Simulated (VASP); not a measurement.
A run of VASP 6.6.1 is set up as follows.

POSCAR

```
Co
1.0
    0.0000000000      2.5504250365      2.5504250365
    2.5504250365      0.0000000000      2.5504250365
    2.5504250365      2.5504250365      0.0000000000
Co
2
Direct
    0.1250000000      0.1250000000      0.1250000000
    0.8750000000      0.8750000000      0.8750000000
```

Contents of INCAR.step1:

```
SYSTEM = Co
ALGO     = Normal         ! electronic algorithm
EDIFF    = 1E-4           ! SCF threshold, eV
ENCUT    = 520            ! plane-wave cutoff, eV
GGA      = PE             ! functional
ISMEAR   = -1             ! smearing method
ISPIN    = 2              ! spin polarisation
LASPH    = .TRUE.         ! aspherical terms in the spheres
LCHARG   = .FALSE.        ! write CHGCAR
LMAXMIX  = 4              ! l up to which the mixer works
LREAL    = .FALSE.        ! projectors in reciprocal space
LWAVE    = .TRUE.         ! write WAVECAR
MAGMOM   = 1.917 1.917    ! initial moments
NBANDS   = 20             ! bands
NELM     = 150            ! most SCF steps
PREC     = Accurate       ! precision mode
SIGMA    = 0.05           ! smearing width, eV
```

Contents of INCAR.step2:

```
SYSTEM = Co
ALGO     = Normal         ! electronic algorithm
EDIFF    = 1E-6           ! SCF threshold, eV
ENCUT    = 520            ! plane-wave cutoff, eV
ISIF     = 2              ! what is computed and relaxed
ISMEAR   = -1             ! smearing method
ISPIN    = 2              ! spin polarisation
ISTART   = 1            
LASPH    = .TRUE.         ! aspherical terms in the spheres
LCHARG   = .FALSE.        ! write CHGCAR
LMAXMIX  = 4              ! l up to which the mixer works
LMIXTAU  = .TRUE.       
LORBIT   = 11             ! projections on sites
LREAL    = .FALSE.        ! projectors in reciprocal space
LWAVE    = .FALSE.        ! write WAVECAR
MAGMOM   = 1.917 1.917    ! initial moments
METAGGA  = R2SCAN         ! meta-GGA
NBANDS   = 20             ! bands
NELM     = 150            ! most SCF steps
PREC     = Accurate       ! precision mode
SIGMA    = 0.05           ! smearing width, eV
```

KPOINTS

```
k-points
0
G
  12 12 12
  0 0 0
```

Potentials or basis: VASP PAW PBE potentials, release 64 (Co).

Command:

```console
$ cat potpaw_PBE.64/Co/POTCAR > POTCAR
$ cp INCAR.step1 INCAR
$ mpirun -np 1 vasp_std > vasp.out
$ cp INCAR.step2 INCAR
$ mpirun -np 1 vasp_std > vasp.out
```

(1) What does it give for the pressure?

(2) Estimate the site moments.

(3) Estimate the net moment.

Answers

(1) -4.3 GPa.

(2) Co +1.86 μB.

(3) 3.68 μB per cell.

Caveat: the cell stands under tension; the PAW data sets were made with another functional, which shifts forces and pressure a little.

The r2SCAN single point behind this (2 atoms in its input) took 5.8 min on one MPI rank of Intel Xeon Platinum 8259CL (Skylake/Cascade Lake). The host was shared with other jobs.
